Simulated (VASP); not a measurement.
Here is a VASP 6.6.1 calculation.

The input INCAR:

```
SYSTEM = Ge2F3
PREC = Accurate ; ENCUT = 520
EDIFF = 1E-6 ; ISMEAR = 0
SIGMA = 0.1 ; LREAL = .False.
LASPH = .True. ; NELM = 80
ALGO = Normal ; ISIF = 2
LWAVE = .False. ; LCHARG = .False.
GGA = PE ; NBANDS = 32
```

Contents of KPOINTS:

```
regular mesh
0
Gamma
  12 12 8
  0 0 0
```

Contents of POSCAR:

```
Ge2F3
1.0
    4.6468463769      0.0000000000      0.0000000000
   -2.3234231885      4.0242870099      0.0000000000
    0.0000000000      0.0000000000      5.4423923174
Ge F
2 3
Direct
    0.0000000000      0.0000000000      0.7877540977
    0.0000000000      0.0000000000      0.2122459023
    0.5000000000      0.0000000000      0.0000000000
    0.0000000000      0.5000000000      0.0000000000
    0.5000000000      0.5000000000      0.0000000000
```

Potentials or basis: VASP PAW PBE potentials, release 64 (Ge_d, F).

Run with:

```console
$ cat potpaw_PBE.64/Ge_d/POTCAR potpaw_PBE.64/F/POTCAR > POTCAR
$ mpirun -np 1 vasp_std > vasp.out
```

Predict the band gap on the k mesh.

zero (an odd number of electrons rules out a gap without spin polarisation).

Predict the pressure.

-0.2 GPa.

Forces in eV/Å, atoms in the order of the input:
```
Ge   0.000  0.000 -0.004
Ge   0.000  0.000  0.004
F    0.000  0.000  0.000
F    0.000  0.000  0.000
F    0.000  0.000  0.000
```

Caveat: an odd number of electrons without spin polarisation forces a metal; a magnetic or distorted state may lie lower.

The PBE single point behind this (5 atoms in its input) took 2.6 min of wall time on one MPI rank of AMD EPYC 9R45 (Zen 5). The host was shared with other jobs.
